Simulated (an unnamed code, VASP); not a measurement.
## Ta4O in VASP and in the unnamed code

```xyz
5
Lattice="3.1571 0.0000 0.0000 0.0000 3.1571 0.0000 0.0000 0.0000 7.3954" Properties=species:S:1:pos:R:3 pbc="T T T"
Ta    0.0000    0.0000    3.6977
Ta    1.5785    1.5785    5.7899
Ta    1.5785    1.5785    1.6054
Ta    0.0000    0.0000    0.0000
O     1.5785    1.5785    3.6977
```

Change from the starting cell: strain -0.030 along x and y, +0.000 along z, atoms carried along.

Alike in both runs: task single point; functional PBE; k mesh 14 × 14 × 8; occupations gaussian, width 0.15 eV; no spin polarisation.

|  | VASP | unnamed code |
| --- | --- | --- |
| version | VASP 6.6.1 | unnamed code |
| potentials or method | VASP PAW PBE potentials, release 64 (Ta_pv, O) | scalar-relativistic, plane waves, PAW |
| plane-wave cutoff (eV) | 520 | 420 |
| valence electrons in the cell | 50 | 58 |

|  | VASP | unnamed code | unnamed code less VASP |
| --- | --- | --- | --- |
| gap on the k mesh at the Fermi level (eV) | none | none | - |
| pressure (GPa) | 14.8 | 14.4 | -0.38 |
| traceless stress, the component that is largest in VASP (GPa) | -2.98 | -3.11 | -0.125 |
| rms of the force components (eV/Å) | 0.063 | 0.074 | +0.0114 |

Atom by atom the forces differ by 0.011 eV/Å (rms over components). A gap of «none» marks a metal or a gap that the smearing closes. VASP's potentials hold 50 valence electrons a cell and the unnamed code's 58, so a difference there can come from the potentials and not from the codes.

Spin-orbit coupling is off throughout.

How long it took:

- unnamed code: 29 s of wall time on 2 threads of an Intel Xeon at 2.5 GHz (Skylake/Cascade Lake), started by `dft run input.yaml --threads 2 --pin off --max-ram 5120MiB --backend cpu --events-out ev --progress --plain --runs-dir out`.

Each run was timed once on a host shared with other jobs, which can slow it. A run may also have computed things that aren't shown. The unnamed code was a development build. These times show the scale of the cost.
